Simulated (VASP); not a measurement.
# AlRu (CsCl type): relaxation of cell and atoms with PBE

The system is AlRu (CsCl type).

```xyz
2
Lattice="2.9282 0.0000 0.0000 0.0000 2.9282 0.0000 0.0000 0.0000 2.9282" Properties=species:S:1:pos:R:3 pbc="T T T"
Ru    0.0000    0.0000    0.0000
Al    1.4641    1.4641    1.4641
```

```yaml
Program: VASP 6.6.1
Task: relaxation of cell and atoms
Functional: PBE
Potentials_or_basis: VASP PAW PBE potentials, release 64 (Ru_pv, Al)
Cutoff: 500 eV
k_mesh: 13 × 13 × 13
Occupations: fermi-dirac, width 0.1 eV
Spin: no spin polarisation
Dipole_correction: no
Further_INCAR_settings: ALGO = Normal; EDIFF = 1e-07; IBRION = 2; EDIFFG = -0.005; NSW = 60; ISIF = 3
```

The relaxed volume is 13.56 Å³/atom and the relaxed cell is a = 3.005 Å, b = 3.005 Å, c = 3.005 Å, α = 90.00°, β = 90.00°, γ = 90.00°. The space group after relaxing (to 0.1 Å) is Pm-3m (No. 221), the energy gained by relaxing is 54.5 meV/atom and the ionic steps are 4. The pressure after relaxing is -0.1 GPa and the band gap on the k mesh is zero (an odd number of electrons rules out a gap without spin polarisation).

The path:
```csv
step,energy change (eV),largest force (eV/Å),pressure (GPa),volume (Å³)
1,0.0000,0.0000,18.59,25.11
2,0.1411,0.0000,-19.52,30.78
3,-0.1088,0.0000,-0.55,27.20
4,-0.1089,0.0000,-0.05,27.13
```

Final structure:
```
Ru Al
1.0
     3.00478    0.00000    0.00000
     0.00000    3.00478    0.00000
     0.00000    0.00000    3.00478
Ru Al
1 1
Direct
  0.00000 0.00000 0.00000
  0.50000 0.50000 0.50000
```

Levels at points of the mesh, in eV from the Fermi level:
```
           k point  band 6  band 7  band 8  band 9  band 10  band 11  band 12
(0.00, 0.00, 0.00)   -3.53    0.15    0.15    0.15     5.98     5.98     5.98
```

It took 33 s on 1 thread of Intel Xeon 8481C, on a shared host, peak memory 0.16 GiB.
